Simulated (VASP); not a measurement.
Here is a VASP 6.6.1 calculation.

The input INCAR:

```
  ALGO = Normal
  EDIFF = 1E-6
  ENCUT = 500
  GGA = PE
  GGA_COMPAT = False
  ISIF = 2
  ISMEAR = 0
  LASPH = True
  LCHARG = False
  LREAL = False
  LWAVE = False
  NBANDS = 14
  NELM = 120
  PREC = Accurate
  SIGMA = 0.02
```

File KPOINTS:

```
k-points
0
Gamma
  10 10 10
```

POSCAR

```
NaCl
1.0
    0.0000000000      2.9309389160      2.9309389160
    2.9309389160      0.0000000000      2.9309389160
    2.9309389160      2.9309389160      0.0000000000
Na Cl
1 1
Direct
    0.0000000000      0.0000000000      0.0000000000
    0.5000000000      0.5000000000      0.5000000000
```

Potentials or basis: VASP PAW PBE potentials, release 64 (Na_pv, Cl).

Run with:

```sh
$ cat potpaw_PBE.64/Na_pv/POTCAR potpaw_PBE.64/Cl/POTCAR > POTCAR
$ mpirun -np 1 vasp_std > vasp.out
```

Predict the pressure.

-1.7 GPa.

What does it give for the band gap on the k mesh?

4.69 eV.

A k mesh can miss the band edges. A hybrid or GW would open this gap; PBE tends to underestimate it.

Timing: the PBE single point behind this (2 atoms in its input) took 24 s of wall time on one MPI rank of Intel Xeon 8481C. The host was shared with other jobs.
